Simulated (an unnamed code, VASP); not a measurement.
# Two plane-wave programs on Na

File POSCAR:

```
Na
1.0
   -2.1938287580      2.1938287580      2.1938287580
    2.1938287580     -2.1938287580      2.1938287580
    2.1938287580      2.1938287580     -2.1938287580
Na
1
Direct
    0.0000000000      0.0000000000      0.0000000000
```

The input INCAR.step1:

```
PREC = Accurate ; ENCUT = 520
ISMEAR = -1 ; SIGMA = 0.1
LREAL = False ; LASPH = True
NELM = 60 ; NBANDS = 10
GGA = PE ; ALGO = Normal
EDIFF = 1E-4 ; LWAVE = True
LCHARG = False
```

The input INCAR.step2:

```
PREC = Accurate ; ENCUT = 520
EDIFF = 1E-6 ; ISMEAR = -1
SIGMA = 0.1 ; LREAL = False
LASPH = True ; NELM = 60
ALGO = Normal ; ISIF = 2
LWAVE = False ; LCHARG = True
METAGGA = R2SCAN ; LMIXTAU = True
LELF = True ; LVHAR = True
NBANDS = 10 ; ISTART = 1
```

The input KPOINTS:

```
Automatic mesh
0
Gamma
  17 17 17
```

Input for the unnamed code:

```yaml
crystal:
  lattice:
    - [-2.193828758, 2.193828758, 2.193828758]
    - [2.193828758, -2.193828758, 2.193828758]
    - [2.193828758, 2.193828758, -2.193828758]
  atoms:
    - { symbol: Na, position: [0.0, 0.0, 0.0] }
hamiltonian:
  xc: r2scan
  pseudopotentials:
    kind: paw
    paw:
      Na: "pseudopotentials/Na.paw"
basis:
  ecutwfc: 500
  fft_grid_basis: typed
kpoints:
  mp_grid: { grid: [17, 17, 17], shift: [0, 0, 0] }
magnetization:
  spin_polarized: false
scf:
  occupations: { method: fermi_dirac, width: 0.1 }
output:
  stress: true
```

Alike in both runs: task single point; functional r2SCAN; k mesh 17 × 17 × 17; occupations fermi-dirac, width 0.1 eV; no spin polarisation.

|  | VASP | unnamed code |
| --- | --- | --- |
| version | VASP 6.6.1 | unnamed code |
| potentials or method | VASP PAW PBE potentials, release 64 (Na_pv) | plane waves (500 eV) with PAW, scalar-relativistic |
| plane-wave cutoff (eV) | 520 | 500 |
| valence electrons in the cell | 7 | 9 |

```csv
,VASP,unnamed code,unnamed code less VASP
pressure (GPa),-0.7,-0.7,-0.02
```

VASP's potentials were made for PBE, not for r2SCAN. VASP's potentials hold 7 valence electrons a cell and the unnamed code's 9, so a difference there can come from the potentials and not from the codes.
